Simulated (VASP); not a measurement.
A run of VASP 6.6.1:

The input POSCAR:

```
GaGe
1.0
    0.0000000000      2.5745640000      2.5745640000
    2.5745640000      0.0000000000      2.5745640000
    2.5745640000      2.5745640000      0.0000000000
Ge Ga
1 1
Direct
    0.0000000000      0.0000000000      0.0000000000
    0.5000000000      0.5000000000      0.5000000000
```

Contents of INCAR.step1:

```
SYSTEM = GaGe
PREC = Accurate
ENCUT = 410
EDIFF = 1E-6
ISMEAR = -1
SIGMA = 0.1
LREAL = .False.
LASPH = .True.
NELM = 120
ALGO = Normal
ISIF = 2
LWAVE = .False.
LCHARG = .True.
GGA = PE
NBANDS = 20
GGA_COMPAT = .False.
NEDOS = 2001
LORBIT = 11
```

Contents of KPOINTS.step1:

```
Automatic mesh
0
Gamma
  11 11 11
  0 0 0
```

The input INCAR.step2:

```
SYSTEM = GaGe
PREC = Accurate
ENCUT = 410
EDIFF = 1E-6
ISMEAR = -5
SIGMA = 0.1
LREAL = .False.
LASPH = .True.
NELM = 120
ALGO = Normal
ISIF = 2
LWAVE = .False.
LCHARG = .False.
GGA = PE
LORBIT = 11
NBANDS = 20
NEDOS = 2001
ICHARG = 11
GGA_COMPAT = .False.
```

The input KPOINTS.step2:

```
Automatic mesh
0
Gamma
  17 17 17
  0 0 0
```

Potentials or basis: VASP PAW PBE potentials, release 64 (Ge_d, Ga_d).

Launch:

```console
$ cat potpaw_PBE.64/Ge_d/POTCAR potpaw_PBE.64/Ga_d/POTCAR > POTCAR
$ cp INCAR.step1 INCAR
$ cp KPOINTS.step1 KPOINTS
$ mpirun -np 1 vasp_std > vasp.out
$ cp INCAR.step2 INCAR
$ cp KPOINTS.step2 KPOINTS
$ mpirun -np 1 vasp_std > vasp.out
```

Hardware: 1 thread of Intel Xeon 8481C, on a shared host.

Q: Estimate the wall time of this run.

A: Run time: 47 s on 1 thread of Intel Xeon 8481C (shared host), peak memory 0.19 GiB. Counts: k points 165.
